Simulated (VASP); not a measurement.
# TaO3 in VASP: a series of runs, part 2 of 2

VASP 6.6.1. The steps go on from the part before.

### 3 Single point, PBE+D3(BJ), collinear spin

INCAR reads:

```
SYSTEM = TaO3
PREC = Accurate ; ENCUT = 520
EDIFF = 1E-6 ; ISMEAR = 0
SIGMA = 0.1 ; LREAL = .False.
LASPH = .True. ; NELM = 200
ALGO = Normal ; ISIF = 2
LWAVE = .False. ; LCHARG = .False.
ISPIN = 2 ; MAGMOM = 0 0 0 2
LORBIT = 11 ; LMAXMIX = 4
LDIPOL = .True. ; IDIPOL = 3
DIPOL = 0.5 0.5 0.295 ; GGA = PE
IVDW = 12 ; NBANDS = 26
GGA_COMPAT = .False. ; NELMDL = -8
```

KPOINTS reads:

```
Automatic mesh
0
Gamma
  9 9 1
  0 0 0
```

POSCAR reads:

```
TaO3
1.0
    3.0283507987      0.0000000000      0.0000000000
   -1.5141753994      2.6226287233      0.0000000000
    0.0000000000      0.0000000000     19.2525760668
Ta O
1 3
Direct
    0.0000000000      0.0000000000      0.2662650450
    0.3333333333      0.6666666667      0.3247656856
    0.6666666667      0.3333333333      0.2077644044
    0.5555555556      0.4444444444      0.3824203079
```

Potentials or basis: VASP PAW PBE potentials, release 64 (Ta_pv, O).

Started as:

```bash
> cat potpaw_PBE.64/Ta_pv/POTCAR potpaw_PBE.64/O/POTCAR > POTCAR
> mpirun -np 1 vasp_std > vasp.out
```

OUTCAR:

```text
SYSTEM = TaO3
   PREC = Accurate
   ENCUT = 520
   EDIFF = 1E-6
   ISMEAR = 0
   LREAL = .False.
   LASPH = .True.
   NELM = 200
   ISIF = 2
   ISPIN = 2
   LORBIT = 11
   GGA = PE
   IVDW = 12
   NELMDL = -8
 IVDW          = 12

 ion  position               nearest neighbor table
   1  0.000  0.000  0.266-   3 2.08   2 2.08   3 2.08   2 2.08   3 2.08   2 2.08   4 2.72   4 2.72

   2  0.333  0.667  0.325-   4 1.61   1 2.08   1 2.08   1 2.08
   3  0.667  0.333  0.208-   1 2.08   1 2.08   1 2.08
   4  0.556  0.444  0.382-   2 1.61   1 2.72   1 2.72

  LATTYP: Found a hexagonal cell.
 ALAT       =     3.0283507987
 C/A-ratio  =     6.3574458002

  Lattice vectors:

 A1 = (   3.0283507987,   0.0000000000,   0.0000000000)
 A2 = (  -1.5141753994,   2.6226287233,   0.0000000000)
 A3 = (   0.0000000000,   0.0000000000,  19.2525760668)

Analysis of symmetry for initial positions (statically):
=====================================================================
 Subroutine PRICEL returns:
 Original cell was already a primitive cell.

 Routine SETGRP: Setting up the symmetry group for a
 hexagonal supercell.

 Subroutine GETGRP returns: Found  2 space group operations
 (whereof  2 operations were pure point group operations)
 out of a pool of 24 trial point group operations.

The static configuration has the point symmetry C_1h.

Analysis of symmetry for dynamics (positions and initial velocities):
=====================================================================
 Subroutine PRICEL returns:
 Original cell was already a primitive cell.

 Routine SETGRP: Setting up the symmetry group for a
 hexagonal supercell.

 Subroutine GETGRP returns: Found  2 space group operations
 (whereof  2 operations were pure point group operations)
 out of a pool of 24 trial point group operations.

The dynamic configuration has the point symmetry C_1h.

Analysis of structural, dynamic, and magnetic symmetry:
=====================================================================
 Subroutine PRICEL returns:
 Original cell was already a primitive cell.

 Routine SETGRP: Setting up the symmetry group for a
 hexagonal supercell.

 Subroutine GETGRP returns: Found  2 space group operations
 (whereof  2 operations were pure point group operations)
 out of a pool of 24 trial point group operations.

The overall configuration has the point symmetry C_1h.

 Subroutine INISYM returns: Found  2 space group operations
 (whereof  2 operations are pure point group operations),
 and found     1 'primitive' translations

----------------------------------------------------------------------------------------

                                     Primitive cell

  volume of cell :     152.9086

  direct lattice vectors                    reciprocal lattice vectors
     3.028350799  0.000000000  0.000000000     0.330212735  0.190648411  0.000000000
    -1.514175399  2.622628723  0.000000000     0.000000000  0.381296823  0.000000000
     0.000000000  0.000000000 19.252576067     0.000000000  0.000000000  0.051941101

  length of vectors
     3.028350799  3.028350799 19.252576067     0.381296823  0.381296823  0.051941101

  position of ions in fractional coordinates (direct lattice)
     0.000000000  0.000000000  0.266265045
     0.333333333  0.666666667  0.324765686
     0.666666667  0.333333333  0.207764404
     0.555555556  0.444444444  0.382420308
[... 78 lines left out ...]
   EDIFF  = 0.1E-05   stopping-criterion for ELM
   LREAL  =      F    real-space projection
[... 7 lines left out ...]
   TEBEG  =    0.0;   TEEND  =   0.0 temperature during run
   PSTRESS=    0.0 pullay stress
   NELECT =      29.0000    total number of electrons
   NUPDOWN=      -1.0000    fix difference up-down
   EMIN   =  10.00;   EMAX   =-10.00  energy-range for DOS
   EFERMI =   0.00;   METHOD = LEGACY
   ISMEAR =     0;   SIGMA  =   0.10  broadening in eV -4-tet -1-fermi 0-gaus
   EFERMI_NEDOS =   21; number of points for ismear=-14 and -15
   IALGO  =     38    algorithm
   IMIX   =      4    mixing-type and parameters
     AMIX     =   0.40;   BMIX     =  1.00
     AMIX_MAG =   1.60;   BMIX_MAG =  1.00
  volume/ion in A,a.u.               =      38.23       257.97
  Fermi-wavevector in a.u.,A,eV,Ry     =   0.940582  1.777443 12.037012  0.884695
  Thomas-Fermi vector in A             =   2.068009
   LORBIT       =     11    0 simple, 1 ext, 2 COOP (PROOUT), +10 PAW based schemes
   GGA     = PE    functional components
   LHFCALC =     F    Hartree Fock is set to
   AEXX    =    0.0000 exact exchange contribution
   IVDW    =    12    specifies the selected vdW correction
   LEPSILON=     F    determine dielectric tensor
   LRPA    =     F    only Hartree local field effects (RPA)
 spin polarized calculation
 Gauss-broadening in eV      SIGMA  =   0.10
  energy-cutoff  :      520.00
  volume of cell :      152.91
 maximum number of plane-waves:      4199
   NGX = 11   NGY = 11   NGZ = 71

 dipolmoment           0.000000      0.000000     -0.011149 electrons x Angstroem

 number of electron      29.0000005 magnetization       0.6949436

 dipolmoment           0.000000      0.000000      0.112602 electrons x Angstroem

 Free energy of the ion-electron system (eV)
  ---------------------------------------------------
  ext. energy  EPLUGINS =         0.00000000
  ---------------------------------------------------
  free energy    TOTEN  =       -29.79869931 eV

  energy without entropy =      -29.78860636  energy(sigma->0) =      -29.79365283

 E-fermi :  -3.2787     XC(G=0):  -3.7515

 val. band max:       -3.2829645496   @ k =  -0.1111   0.2222   0.0000
 cond. band min:      -3.2669492797   @ k =  -0.2222   0.2222   0.0000
 fundamental gap:      0.0160152700
 Fermi energy:        -3.2787312592

 spin component 1

 k-point     1 :       0.0000    0.0000    0.0000
  band No.  band energies     occupation
      1     -39.9144      1.00000
      2     -39.5576      1.00000
      3     -39.5083      1.00000
      4     -25.8621      1.00000
      5     -23.4298      1.00000
      6     -19.6409      1.00000
[... 685 lines left out ...]
     25       8.3718      0.00000
     26       8.5118      0.00000

 [... further k-points ...]

 spin component 2

 k-point     1 :       0.0000    0.0000    0.0000
  band No.  band energies     occupation
      1     -39.7486      1.00000
      2     -39.3519      1.00000
      3     -39.3392      1.00000
      4     -25.7281      1.00000
      5     -23.3375      1.00000
      6     -19.2547      1.00000
[... 685 lines left out ...]
     25       8.4357      0.00000
     26       8.6571      0.00000

 [... further k-points ...]

------------------------ aborting loop because EDIFF is reached ----------------------------------------

 vacuum level on the upper side and lower side of the slab       (xc-potential included)         1.245        -1.249

 Edisp (eV)   -0.55701

 E8    (eV) :    -0.2365

  FORCE on cell =-STRESS in cart. coord.  units (eV):
  Direction    XX          YY          ZZ          XY          YZ          ZX
  --------------------------------------------------------------------------------------
  -------------------------------------------------------------------------------------
  Total       4.63164     4.33835    -1.83947    -0.25400     1.45013    -2.51167
  in kB      48.53040    45.45726   -19.27394    -2.66142    15.19448   -26.31729
  external pressure =       24.90 kB  Pullay stress =        0.00 kB

 VOLUME and BASIS-vectors are now :
 -----------------------------------------------------------------------------
  energy-cutoff  :      520.00
  volume of cell :      152.91
      direct lattice vectors                 reciprocal lattice vectors
     3.028350799  0.000000000  0.000000000     0.330212735  0.190648411  0.000000000
    -1.514175399  2.622628723  0.000000000     0.000000000  0.381296823  0.000000000
     0.000000000  0.000000000 19.252576067     0.000000000  0.000000000  0.051941101

 POSITION                                       TOTAL-FORCE (eV/Angst)
 -----------------------------------------------------------------------------------
      0.00000      0.00000      5.12629         0.002463     -0.001422      1.207131
     -0.00000      1.74842      6.25258         1.845991     -1.065783     -1.216874
      1.51418      0.87421      4.00000         0.135593     -0.078284      0.122594
      1.00945      1.16561      7.36258        -1.984046      1.145490     -0.112851
 -----------------------------------------------------------------------------------
    total drift:                                0.000135     -0.000078     -0.000450

  FREE ENERGIE OF THE ION-ELECTRON SYSTEM (eV)
  ---------------------------------------------------
  free  energy   TOTEN  =       -30.3557134272 eV

  energy  without entropy=      -30.3456204798  energy(sigma->0) =      -30.35066695

 vacuum level on the upper side and lower side of the slab         4.405         1.840

 total charge

# of ion       s       p       d       tot
------------------------------------------
    1        0.299   6.260   2.273   8.833
    2        1.587   3.414   0.000   5.002
    3        1.573   3.456   0.000   5.029
    4        1.633   3.087   0.000   4.720
--------------------------------------------------
tot          5.092  16.218   2.273  23.583

 magnetization (x)

# of ion       s       p       d       tot
------------------------------------------
    1        0.005   0.004   0.263   0.271
    2        0.005  -0.001   0.000   0.005
    3        0.001   0.031   0.000   0.032
    4        0.003   0.253   0.000   0.255
--------------------------------------------------
tot          0.013   0.287   0.263   0.563
```

Wall time 12 min (1 thread of Oxide Virtual Turin-like, shared host); peak memory 0.39 GiB.

Results:

```yaml
Free_energy: -30.3557 eV
Largest_force: 2.454 eV/Å
Net_moment: 0.69 μB per cell
Site_moments: Ta +0.27; O +0.01, +0.03, +0.26 μB
Valence_electrons_inside_the_program's_atomic_spheres: Ta 8.83; O 5.00, 5.03, 4.72
Dispersion_energy_per_atom: -0.139 eV
```

Forces on the atoms (eV/Å):
```
Ta   0.002 -0.001  1.207
O    1.846 -1.066 -1.217
O    0.136 -0.078  0.123
O   -1.984  1.145 -0.113
```

Caveat: a moment this small can come from the mesh or the smearing; spin-orbit coupling is left out, which moves the levels of the heavy elements.

### 4 Single point, PBE+D3(BJ), collinear spin

INCAR reads:

```
SYSTEM = TaO3
PREC     = Accurate       ! precision mode
ENCUT    = 520            ! plane-wave cutoff, eV
EDIFF    = 1E-6           ! SCF threshold, eV
ISMEAR   = 0              ! smearing method
SIGMA    = 0.1            ! smearing width, eV
LREAL    = .False.        ! projectors in reciprocal space
LASPH    = .True.         ! aspherical terms in the spheres
NELM     = 200            ! most SCF steps
ALGO     = Normal         ! electronic algorithm
ISIF     = 2              ! what is computed and relaxed
LWAVE    = .False.        ! write WAVECAR
LCHARG   = .True.         ! write CHGCAR
ISPIN    = 2              ! spin polarisation
MAGMOM   = 0 0 0 2        ! initial moments
LORBIT   = 11             ! projections on sites
LMAXMIX  = 4              ! l up to which the mixer works
LDIPOL   = .True.       
IDIPOL   = 3            
DIPOL    = 0.5 0.5 0.305
GGA      = PE             ! functional
IVDW     = 12             ! dispersion correction
LELF     = .True.         ! ELF
LVHAR    = .True.       
LVACPOTAV= .True.       
NBANDS   = 26             ! bands
GGA_COMPAT= .False.      
NELMDL   = -8
```

KPOINTS reads:

```
regular mesh
0
Gamma
  9 9 1
  0 0 0
```

POSCAR: that of step 3 with these lines changed.

```diff
@@ -11,2 +11,2 @@
     0.6666666667      0.3333333333      0.2077644044
-    0.5555555556      0.4444444444      0.3824203079
+    0.5555555556      0.4444444444      0.4218955447
```

Potentials or basis: VASP PAW PBE potentials, release 64 (Ta_pv, O).

Started as:

```bash
> cat potpaw_PBE.64/Ta_pv/POTCAR potpaw_PBE.64/O/POTCAR > POTCAR
> mpirun -np 1 vasp_std > vasp.out
```

OUTCAR:

```text
SYSTEM = TaO3
   PREC = Accurate
   ENCUT = 520
   EDIFF = 1E-6
   ISMEAR = 0
   LREAL = .False.
   LASPH = .True.
   NELM = 200
   ISIF = 2
   ISPIN = 2
   LORBIT = 11
   GGA = PE
   IVDW = 12
   NELMDL = -8
 IVDW          = 12

 ion  position               nearest neighbor table
   1  0.000  0.000  0.266-   3 2.08   2 2.08   3 2.08   2 2.08   3 2.08   2 2.08
   2  0.333  0.667  0.325-   1 2.08   1 2.08   1 2.08
   3  0.667  0.333  0.208-   1 2.08   1 2.08   1 2.08
   4  0.556  0.444  0.422-

  LATTYP: Found a hexagonal cell.
 ALAT       =     3.0283507987
 C/A-ratio  =     6.3574458002

  Lattice vectors:

 A1 = (   3.0283507987,   0.0000000000,   0.0000000000)
 A2 = (  -1.5141753994,   2.6226287233,   0.0000000000)
 A3 = (   0.0000000000,   0.0000000000,  19.2525760668)

Analysis of symmetry for initial positions (statically):
=====================================================================
 Subroutine PRICEL returns:
 Original cell was already a primitive cell.

 Routine SETGRP: Setting up the symmetry group for a
 hexagonal supercell.

 Subroutine GETGRP returns: Found  2 space group operations
 (whereof  2 operations were pure point group operations)
 out of a pool of 24 trial point group operations.

The static configuration has the point symmetry C_1h.

Analysis of symmetry for dynamics (positions and initial velocities):
=====================================================================
 Subroutine PRICEL returns:
 Original cell was already a primitive cell.

 Routine SETGRP: Setting up the symmetry group for a
 hexagonal supercell.

 Subroutine GETGRP returns: Found  2 space group operations
 (whereof  2 operations were pure point group operations)
 out of a pool of 24 trial point group operations.

The dynamic configuration has the point symmetry C_1h.

Analysis of structural, dynamic, and magnetic symmetry:
[... 168 lines left out ...]
 val. band max:       -3.1962142971   @ k =   0.1111   0.1111   0.0000
 cond. band min:      -3.1788574418   @ k =   0.1111  -0.0000   0.0000
 fundamental gap:      0.0173568553
 Fermi energy:        -3.1837317727

 spin component 1

 k-point     1 :       0.0000    0.0000    0.0000
  band No.  band energies     occupation
      1     -39.6765      1.00000
      2     -39.3552      1.00000
      3     -39.3453      1.00000
      4     -24.3455      1.00000
      5     -22.6604      1.00000
      6     -21.2424      1.00000
[... 685 lines left out ...]
     25       8.5199      0.00000
     26       8.6258      0.00000

 [... further k-points ...]

 spin component 2

 k-point     1 :       0.0000    0.0000    0.0000
  band No.  band energies     occupation
      1     -39.7275      1.00000
      2     -39.4084      1.00000
      3     -39.4077      1.00000
      4     -24.3098      1.00000
      5     -22.5552      1.00000
      6     -18.2833      1.00000
[... 685 lines left out ...]
     25       8.5247      0.00000
     26       8.6734      0.00000

 [... further k-points ...]

------------------------ aborting loop because EDIFF is reached ----------------------------------------

 Edisp (eV)   -0.53994

 E8    (eV) :    -0.2289

  FORCE on cell =-STRESS in cart. coord.  units (eV):
  Direction    XX          YY          ZZ          XY          YZ          ZX
  --------------------------------------------------------------------------------------
  -------------------------------------------------------------------------------------
  Total      -0.01756    -0.15702     0.70270    -0.12078    -0.08453     0.14641
  in kB      -0.18400    -1.64525     7.36292    -1.26548    -0.88570     1.53413
  external pressure =        1.84 kB  Pullay stress =        0.00 kB

 VOLUME and BASIS-vectors are now :
 -----------------------------------------------------------------------------
  energy-cutoff  :      520.00
  volume of cell :      152.91
      direct lattice vectors                 reciprocal lattice vectors
     3.028350799  0.000000000  0.000000000     0.330212735  0.190648411  0.000000000
    -1.514175399  2.622628723  0.000000000     0.000000000  0.381296823  0.000000000
     0.000000000  0.000000000 19.252576067     0.000000000  0.000000000  0.051941101

 POSITION                                       TOTAL-FORCE (eV/Angst)
 -----------------------------------------------------------------------------------
      0.00000      0.00000      5.12629        -0.017520      0.010115      0.473182
     -0.00000      1.74842      6.25258         0.012545     -0.007243     -1.093612
      1.51418      0.87421      4.00000        -0.028637      0.016533     -0.036837
      1.00945      1.16561      8.12258         0.033611     -0.019405      0.657267
 -----------------------------------------------------------------------------------
    total drift:                                0.000044     -0.000025     -0.000886

  FREE ENERGIE OF THE ION-ELECTRON SYSTEM (eV)
  ---------------------------------------------------
  free  energy   TOTEN  =       -31.1889645776 eV

  energy  without entropy=      -31.1728237115  energy(sigma->0) =      -31.18089414

 vacuum level on the upper side and lower side of the slab         4.178         1.994

 total charge

# of ion       s       p       d       tot
------------------------------------------
    1        0.311   6.274   2.235   8.820
    2        1.584   3.429   0.000   5.013
    3        1.574   3.457   0.000   5.031
    4        1.628   2.944   0.000   4.573
--------------------------------------------------
tot          5.098  16.105   2.235  23.437

 magnetization (x)

# of ion       s       p       d       tot
------------------------------------------
    1       -0.001   0.001  -0.081  -0.081
    2        0.009   0.032   0.000   0.040
    3       -0.000  -0.005   0.000  -0.005
    4        0.015   1.496   0.000   1.511
--------------------------------------------------
tot          0.023   1.524  -0.081   1.465
```

OSZICAR:

```text
N       E                     dE             d eps       ncg     rms          rms(c)
DAV:   1     0.211944233601E+03    0.21194E+03   -0.14183E+04  2952   0.913E+02
DAV:   2    -0.185687675084E+02   -0.23051E+03   -0.21809E+03  3484   0.253E+02
DAV:   3    -0.369805341815E+02   -0.18412E+02   -0.18157E+02  3324   0.704E+01
[... 30 lines left out ...]
DAV:  34    -0.306489678662E+02   -0.85804E-04   -0.45988E-06  3000   0.100E-02    0.196E-03
DAV:  35    -0.306490180512E+02   -0.50185E-04   -0.91443E-07  2460   0.479E-03    0.105E-03
DAV:  36    -0.306490268836E+02   -0.88324E-05   -0.17648E-07  2086   0.206E-03    0.559E-04
DAV:  37    -0.306490281787E+02   -0.12951E-05   -0.12420E-07  2134   0.116E-03    0.714E-04
DAV:  38    -0.306490285343E+02   -0.35566E-06   -0.48563E-08  2172   0.873E-04
   1 F= -.31188965E+02 E0= -.31180894E+02  d E =-.161409E-01  mag=     1.7828
```

It took 18 min on 1 thread of Oxide Virtual Turin-like, shared host; peak memory 0.4 GiB.

Results:

```
Free energy                                           : -31.1890 eV
Largest force                                         : 1.094 eV/Å
Net moment                                            : 1.78 μB per cell
Site moments                                          : Ta -0.08; O +0.04, -0.01, +1.51 μB
Valence electrons inside the program's atomic spheres : Ta 8.82; O 5.01, 5.03, 4.57
Dispersion energy per atom                            : -0.135 eV
```

Forces in eV/Å, atoms in the order of the input:
```
Ta  -0.018  0.010  0.473
O    0.013 -0.007 -1.094
O   -0.029  0.017 -0.037
O    0.034 -0.019  0.657
```

Caveat: spin-orbit coupling is left out, which moves the levels of the heavy elements.

### 5 Summary

```csv
cell,gap on the mesh (eV),moment (μB),largest force (eV/Å)
"as given, atomic positions A",none,0.00,9.34
"as given, atomic positions B",none,0.69,2.45
"as given, atomic positions C",none,1.78,1.09
```

Alike in all rows: task single point; level PBE+D3(BJ); potentials or basis VASP PAW PBE potentials, release 64 (Ta_pv, O); spin collinear; k mesh 9 × 9 × 1; cutoff (eV) 520; smearing gaussian 0.1 eV.

Caveats: spin-orbit coupling is left out, which moves the levels of the heavy elements; the standard files for N, O and F lose accuracy on very short bonds (at least some runs); a moment this small can come from the mesh or the smearing (at least some runs).

Total energies depend on the potentials used, so only differences within one code and one set of settings carry meaning.

The gap in the log of VASP goes by the Fermi energy; the results here count the filled bands.